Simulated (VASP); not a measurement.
# MgZn7O8 (P3m1) in VASP: electric field gradients with r2SCAN

Aim: the electric field gradients of MgZn7O8 with r2SCAN.

Program: VASP 6.6.1. These are calculated values, not measurements. Logs are shortened: lines on timing, memory, paths and dates and some standing lists are left out, and cuts for length are marked.

## (1) The cell of the first run

Symmetry: P3m1, No. 156, trigonal system. The conventional cell has a = 6.490 Å, b = 6.490 Å, c = 5.202 Å, α = 90.00°, β = 90.00°, γ = 120.00°. Within 2.6 Å of Mg (site symmetry 3m) lie 4 O at 1.96 to 1.97 Å. Zn (site symmetry m) has 4 O at 1.97 to 1.99 Å within 2.6 Å. Zn (site symmetry m) has 4 O at 1.97 to 1.98 Å within 2.6 Å. Within 2.6 Å of Zn (site symmetry 3m) lie 4 O at 1.97 to 1.99 Å. O (site symmetry 3m) has 1 Mg at 1.97 Å and 3 Zn at 1.98 Å within 2.6 Å. Within 2.6 Å of O (site symmetry 3m) lie 4 Zn at 1.98 to 1.99 Å. Within 2.6 Å of O (site symmetry m) lie 4 Zn at 1.97 to 1.99 Å. Within 2.6 Å of O (site symmetry m) lie 1 Mg at 1.96 Å and 3 Zn at 1.97 to 1.98 Å.

## (2) Electric field gradients, r2SCAN

The input, POSCAR:

```
MgZn7O8
1.0
    6.4903883133      0.0000000000      0.0000000000
   -3.2451941567      5.6208411598      0.0000000000
    0.0000000000      0.0000000000      5.2022117000
Mg Zn O
1 7 8
Direct
    0.0000000000      0.0000000000      0.4993885500
    0.4992161450      0.9984322900      0.4976126900
    0.1667224200      0.8332775800      0.0002922300
    0.6665551600      0.8332775800      0.0002922300
    0.0015677100      0.5007838550      0.4976126900
    0.4992161450      0.5007838550      0.4976126900
    0.1667224200      0.3334448400      0.0002922300
    0.6666666667      0.3333333333      0.9983388700
    0.0000000000      0.0000000000      0.8786582600
    0.6666666667      0.3333333333      0.3800683800
    0.0003723800      0.5001861900      0.8795683200
    0.4998138100      0.5001861900      0.8795683200
    0.4998138100      0.9996276200      0.8795683200
    0.1656674800      0.8343325200      0.3810435200
    0.6686650400      0.8343325200      0.3810435200
    0.1656674800      0.3313349600      0.3810435200
```

The input, INCAR.step1:

```
PREC = Accurate ; ENCUT = 520
ISMEAR = -1 ; SIGMA = 0.02
LREAL = Auto ; LASPH = T
NELM = 100 ; NBANDS = 81
GGA = PE ; ALGO = Normal
EDIFF = 1E-4 ; LWAVE = T
LCHARG = F
```

The input, INCAR.step2:

```
PREC = Accurate ; ENCUT = 520
EDIFF = 1E-8 ; ISMEAR = -1
SIGMA = 0.02 ; LREAL = Auto
LASPH = T ; NELM = 100
ALGO = Normal ; ISIF = 2
LWAVE = F ; LCHARG = F
METAGGA = R2SCAN ; LMIXTAU = T
LEFG = T ; NBANDS = 81
ISTART = 1
```

The input, KPOINTS:

```
Automatic mesh
0
Gamma
  4 4 5
```

Potentials or basis: VASP PAW PBE potentials, release 64 (Mg, Zn, O).

Launch:

```bash
$ cat potpaw_PBE.64/Mg/POTCAR potpaw_PBE.64/Zn/POTCAR potpaw_PBE.64/O/POTCAR > POTCAR
$ cp INCAR.step1 INCAR
$ mpirun -np 1 vasp_std > vasp.out
$ cp INCAR.step2 INCAR
$ mpirun -np 1 vasp_std > vasp.out
```

OUTCAR:

```text
PREC = Accurate
   ENCUT = 520
   EDIFF = 1E-8
   ISMEAR = -1
   LREAL = Auto
   LASPH = T
   NELM = 100
   ISIF = 2
   METAGGA = R2SCAN
   ISTART = 1

 ion  position               nearest neighbor table
   1  0.000  0.000  0.499-  15 1.96  14 1.96  16 1.96   9 1.97   4 3.20   3 3.20   7 3.20   4 3.21
                             3 3.21   7 3.21   2 3.25   2 3.25   6 3.25   6 3.25   5 3.25   5 3.25
   2  0.499  0.998  0.498-  14 1.97  15 1.97  10 1.98  13 1.99   1 3.25   1 3.25
   3  0.167  0.833  0.000-  13 1.97  11 1.97   9 1.98  14 1.98   1 3.20   1 3.21
   4  0.667  0.833  0.000-  13 1.97  12 1.97   9 1.98  15 1.98   1 3.20   1 3.21
   5  0.002  0.501  0.498-  16 1.97  14 1.97  10 1.98  11 1.99   1 3.25   1 3.25
   6  0.499  0.501  0.498-  16 1.97  15 1.97  10 1.98  12 1.99   1 3.25   1 3.25
   7  0.167  0.333  0.000-  12 1.97  11 1.97   9 1.98  16 1.98   1 3.20   1 3.21
   8  0.667  0.333  0.998-  11 1.97  13 1.97  12 1.97  10 1.99
   9  0.000  0.000  0.879-   1 1.97   4 1.98   3 1.98   7 1.98
  10  0.667  0.333  0.380-   5 1.98   2 1.98   6 1.98   8 1.99
  11  0.000  0.500  0.880-   7 1.97   3 1.97   8 1.97   5 1.99
  12  0.500  0.500  0.880-   7 1.97   4 1.97   8 1.97   6 1.99
  13  0.500  1.000  0.880-   3 1.97   4 1.97   8 1.97   2 1.99
  14  0.166  0.834  0.381-   1 1.96   2 1.97   5 1.97   3 1.98
  15  0.669  0.834  0.381-   1 1.96   2 1.97   6 1.97   4 1.98
  16  0.166  0.331  0.381-   1 1.96   6 1.97   5 1.97   7 1.98

  LATTYP: Found a hexagonal cell.
 ALAT       =     6.4903883133
 C/A-ratio  =     0.8015254941

  Lattice vectors:

 A1 = (   6.4903883133,   0.0000000000,   0.0000000000)
 A2 = (  -3.2451941567,   5.6208411598,   0.0000000000)
 A3 = (   0.0000000000,   0.0000000000,   5.2022117000)

Analysis of symmetry for initial positions (statically):
=====================================================================
 Subroutine PRICEL returns:
 Original cell was already a primitive cell.

 Routine SETGRP: Setting up the symmetry group for a
 hexagonal supercell.

 Subroutine GETGRP returns: Found  6 space group operations
 (whereof  6 operations were pure point group operations)
 out of a pool of 24 trial point group operations.

The static configuration has the point symmetry C_3v.

Analysis of symmetry for dynamics (positions and initial velocities):
=====================================================================
 Subroutine PRICEL returns:
 Original cell was already a primitive cell.

 Routine SETGRP: Setting up the symmetry group for a
 hexagonal supercell.

 Subroutine GETGRP returns: Found  6 space group operations
 (whereof  6 operations were pure point group operations)
 out of a pool of 24 trial point group operations.

The dynamic configuration has the point symmetry C_3v.

 Subroutine INISYM returns: Found  6 space group operations
 (whereof  6 operations are pure point group operations),
 and found     1 'primitive' translations

----------------------------------------------------------------------------------------

                                     Primitive cell

  volume of cell :     189.7842

  direct lattice vectors                    reciprocal lattice vectors
     6.490388313  0.000000000  0.000000000     0.154073986  0.088954657  0.000000000
    -3.245194157  5.620841160  0.000000000     0.000000000  0.177909315  0.000000000
     0.000000000  0.000000000  5.202211700     0.000000000  0.000000000  0.192225933

  length of vectors
     6.490388313  6.490388313  5.202211700     0.177909315  0.177909315  0.192225933

  position of ions in fractional coordinates (direct lattice)
     0.000000000  0.000000000  0.499388550
     0.499216145  0.998432290  0.497612690
     0.166722420  0.833277580  0.000292230
     0.666555160  0.833277580  0.000292230
     0.001567710  0.500783855  0.497612690
     0.499216145  0.500783855  0.497612690
[... 8 lines left out ...]
     0.668665040  0.834332520  0.381043520
[... 85 lines left out ...]
   IBRION =     -1    ionic relax: 0-MD 1-quasi-New 2-CG
   NFREE  =      0    steps in history (QN), initial steepest desc. (CG)
   ISIF   =      2    stress and relaxation
   ISYM   =      2    0-nonsym 1-usesym 2-fastsym
   POTIM  = 0.5000    time-step for ionic-motion
   TEBEG  =    0.0;   TEEND  =   0.0 temperature during run
   PSTRESS=    0.0 pullay stress
   NELECT =     134.0000    total number of electrons
   NUPDOWN=      -1.0000    fix difference up-down
   EMIN   =  10.00;   EMAX   =-10.00  energy-range for DOS
   EFERMI =   0.00;   METHOD = LEGACY
   ISMEAR =    -1;   SIGMA  =   0.02  broadening in eV -4-tet -1-fermi 0-gaus
   EFERMI_NEDOS =   21; number of points for ismear=-14 and -15
   IALGO  =     38    algorithm
   IMIX   =      4    mixing-type and parameters
     AMIX     =   0.40;   BMIX     =  1.00
     AMIX_MAG =   1.60;   BMIX_MAG =  1.00
  volume/ion in A,a.u.               =      11.86        80.05
  Fermi-wavevector in a.u.,A,eV,Ry     =   1.457773  2.754791 28.913751  2.125101
  Thomas-Fermi vector in A             =   2.574535
   LORBIT       =      0    0 simple, 1 ext, 2 COOP (PROOUT), +10 PAW based schemes
   METAGGA = R2SCAN    functional components
   LHFCALC =     F    Hartree Fock is set to
   AEXX    =    0.0000 exact exchange contribution
   IVDW    =     0    specifies the selected vdW correction
   LEPSILON=     F    determine dielectric tensor
   LRPA    =     F    only Hartree local field effects (RPA)
 non-spin polarized calculation
  energy-cutoff  :      520.00
  volume of cell :      189.78
 maximum number of plane-waves:      5126
   NGX = 25   NGY = 25   NGZ = 19

 number of electron     134.0000079 magnetization

 Free energy of the ion-electron system (eV)
  ---------------------------------------------------
  ext. energy  EPLUGINS =         0.00000000
  ---------------------------------------------------
  free energy    TOTEN  =      -143.08555948 eV

  energy without entropy =     -143.08555948  energy(sigma->0) =     -143.08555948

 E-fermi :   1.3890     XC(G=0): -11.4915

 val. band max:        0.8826317338   @ k =   0.0000   0.0000   0.0000
 cond. band min:       2.4153607548   @ k =   0.0000   0.0000   0.0000
 fundamental gap:      1.5327290210
 Fermi energy:         1.3890394385

 k-point     1 :       0.0000    0.0000    0.0000
  band No.  band energies     occupation
      1     -18.0187      2.00000
      2     -17.3841      2.00000
      3     -17.3841      2.00000
      4     -17.3432      2.00000
      5     -17.3284      2.00000
      6     -17.1399      2.00000
[... 1137 lines left out ...]
     78      10.5817      0.00000
     79      10.6698      0.00000
 [bands above 79 left out]

------------------------ aborting loop because EDIFF is reached ----------------------------------------

  FORCE on cell =-STRESS in cart. coord.  units (eV):
  Direction    XX          YY          ZZ          XY          YZ          ZX
  --------------------------------------------------------------------------------------
  -------------------------------------------------------------------------------------
  Total        0.0639682      0.0639682      0.3561426     -0.0000000      0.0000000      0.0000000
  in kB        0.5400256      0.5400256      3.0065923     -0.0000000      0.0000000      0.0000000
  external PRESSURE =       1.3622145 kB  Pullay stress =       0.0000000 kB

 VOLUME and BASIS-vectors are now :
 -----------------------------------------------------------------------------
  energy-cutoff  :      520.00
  volume of cell :      189.78
      direct lattice vectors                 reciprocal lattice vectors
     6.490388313  0.000000000  0.000000000     0.154073986  0.088954657  0.000000000
    -3.245194157  5.620841160  0.000000000     0.000000000  0.177909315  0.000000000
     0.000000000  0.000000000  5.202211700     0.000000000  0.000000000  0.192225933

 POSITION                                       TOTAL-FORCE (eV/Angst)
 -----------------------------------------------------------------------------------
      0.00000      0.00000      2.59792         0.000000     -0.000000      0.030837
     -0.00000      5.61203      2.58869        -0.000000      0.006330      0.018096
     -1.62205      4.68372      0.00152         0.000207     -0.000120     -0.026886
      1.62205      4.68372      0.00152        -0.000207     -0.000120     -0.026886
     -1.61497      2.81483      2.58869        -0.005482     -0.003165      0.018096
      1.61497      2.81483      2.58869         0.005482     -0.003165      0.018096
[... 8 lines left out ...]
      1.63232      4.68965      1.98227         0.037727      0.021782      0.010101
     -0.00000      1.86238      1.98227         0.000000     -0.043564      0.010101
 -----------------------------------------------------------------------------------
    total drift:                               -0.000048      0.000032     -0.232467

  FREE ENERGIE OF THE ION-ELECTRON SYSTEM (eV)
  ---------------------------------------------------
  free  energy   TOTEN  =      -143.0855594799 eV

  energy  without entropy=     -143.0855594799  energy(sigma->0) =     -143.08555948

 Electric field gradients (V/A^2)
---------------------------------------------------------------------
 ion       V_xx      V_yy      V_zz      V_xy      V_xz      V_yz
---------------------------------------------------------------------
   1      -1.181    -1.182     2.363    -0.001     0.000    -0.000
   2      -7.509    -0.909     8.419     0.001     0.000    -1.061
   3      -1.647    -1.691     3.338    -0.039     0.574    -0.332
   4      -1.647    -1.691     3.338     0.036    -0.574    -0.332
   5      -2.560    -5.859     8.419     2.858     0.919     0.530
   6      -2.559    -5.862     8.421    -2.861    -0.919     0.531
[... 8 lines left out ...]
  15     -16.776     7.380     9.396   -20.926   -13.593    -7.848
  16      19.464   -28.859     9.396    -0.003     0.000    15.695
---------------------------------------------------------------------

 Electric field gradients after diagonalization (V/A^2)
 (convention: |V_zz| > |V_xx| > |V_yy|)
----------------------------------------------------------------------
 ion       V_xx      V_yy      V_zz     asymmetry (V_yy - V_xx)/ V_zz
----------------------------------------------------------------------
   1      -1.183    -1.180     2.363       0.001
   2      -7.509    -1.029     8.538       0.759
   3      -1.714    -1.712     3.426       0.001
   4      -1.715    -1.711     3.425       0.001
   5      -7.509    -1.029     8.538       0.759
   6      -7.514    -1.026     8.540       0.760
[... 8 lines left out ...]
  15      19.464    15.011   -34.475       0.129
  16      19.464    15.011   -34.475       0.129
----------------------------------------------------------------------

           NMR quadrupolar parameters

 Cq : quadrupolar parameter    Cq=e*Q*V_zz/h
 eta: asymmetry parameters     (V_yy - V_xx)/ V_zz
 Q  : nuclear electric quadrupole moment in mb (millibarn)
----------------------------------------------------------------------
 ion       Cq(MHz)       eta       Q (mb)
----------------------------------------------------------------------
   1       0.006       0.001       1.000
   2       0.021       0.759       1.000
   3       0.008       0.001       1.000
   4       0.008       0.001       1.000
   5       0.021       0.759       1.000
   6       0.021       0.760       1.000
[... 8 lines left out ...]
  15      -0.083       0.129       1.000
  16      -0.083       0.129       1.000
----------------------------------------------------------------------
```

Wall time 18 min (1 thread of Intel Xeon Platinum 8488C (Sapphire Rapids), shared host); peak memory 0.39 GiB.

Results:

```
Free energy                             : -143.0856 eV
Pressure                                : 0.1 GPa
Largest force                           : 0.045 eV/Å
Band gap on the k mesh                  : 1.53 eV
Largest electric field gradient by atom : Mg +2.4; Zn +8.5, +3.4, +6.3 (each value once); O -35.5, -2.7, -2.5, -34.5 (each value once) V/Å²
```

Forces in eV/Å, atoms in the order of the input:
```
Mg   0.000  0.000  0.031
Zn   0.000  0.006  0.018
Zn   0.000  0.000 -0.027
Zn   0.000  0.000 -0.027
Zn  -0.005 -0.003  0.018
Zn   0.005 -0.003  0.018
Zn   0.000  0.000 -0.027
Zn   0.000  0.000 -0.002
O    0.000  0.000 -0.042
O    0.000  0.000 -0.010
O   -0.013 -0.008  0.006
O    0.013 -0.008  0.006
O    0.000  0.016  0.006
O   -0.038  0.022  0.010
O    0.038  0.022  0.010
O    0.000 -0.044  0.010
```

Electric field gradients, principal values (V/Å²):
```csv
atom,least,middle,greatest (by size)
1 Mg,-1.180,-1.183,2.363
2 Zn,-1.029,-7.509,8.538
3 Zn,-1.712,-1.714,3.426
4 Zn,-1.711,-1.715,3.425
5 Zn,-1.029,-7.509,8.538
6 Zn,-1.026,-7.514,8.540
7 Zn,-1.711,-1.715,3.425
8 Zn,-3.127,-3.130,6.256
9 O,17.725,17.733,-35.459
10 O,1.347,1.356,-2.703
11 O,1.144,1.372,-2.516
12 O,1.138,1.378,-2.516
13 O,1.144,1.372,-2.516
14 O,15.012,19.458,-34.470
15 O,15.011,19.464,-34.475
16 O,15.011,19.464,-34.475
```

Caveat: without QUAD_EFG the Cq values of the log hold for a quadrupole moment of 1 mb, not for the nuclei; the PAW data sets were made with another functional, which shifts forces and pressure a little.
